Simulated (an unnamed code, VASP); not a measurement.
# Ir: VASP beside the unnamed code

```
Ir
1.0
     2.75138    0.00000    0.00000
    -1.37569    2.38276    0.00000
     0.00000    0.00000    4.46229
Ir
2
Direct
  0.40868 0.14448 0.75000
  0.33333 0.66667 0.25000
```

Alike in both runs: task single point; functional r2SCAN; k mesh 18 × 18 × 12; occupations gaussian, width 0.15 eV; no spin polarisation.

```csv
,VASP,unnamed code
version,VASP 6.6.1,unnamed code
potentials or method,"VASP PAW PBE potentials, release 64 (Ir)","scalar-relativistic, plane waves, PAW"
plane-wave cutoff (eV),520,500
valence electrons in the cell,18,34
```

|  | VASP | unnamed code | unnamed code less VASP |
| --- | --- | --- | --- |
| gap on the k mesh at the Fermi level (eV) | none | none | - |
| pressure (GPa) | 4.1 | 1.8 | -2.30 |
| traceless stress, the component that is largest in VASP (GPa) | 23.99 | 23.75 | -0.240 |
| rms of the force components (eV/Å) | 0.741 | 0.734 | -0.0074 |

VASP's potentials were made for PBE, not for r2SCAN. Atom by atom the forces differ by 0.015 eV/Å (rms over components). A gap of «none» marks a metal or a gap that the smearing closes. VASP's potentials hold 18 valence electrons a cell and the unnamed code's 34, so a difference there can come from the potentials and not from the codes.

Neither program's run includes spin-orbit coupling.

Run times:

|  | VASP | unnamed code |
| --- | --- | --- |
| wall time | not given | 72 s |
| run on | 1 core | 1 thread |
| processor | Intel Xeon 6975P-C (Granite Rapids) | AMD EPYC 7R43 (Zen 3) |
| launch command | `mpirun -np 1 vasp_std > vasp.out` | `dft run input.yaml --threads 1 --pin off --max-ram 2560MiB --backend cpu --events-out ev --progress --plain --runs-dir out` |

Each time is that of a single run on a shared host, so it is rough. A time includes anything else that the run computed. The unnamed code was a development build.
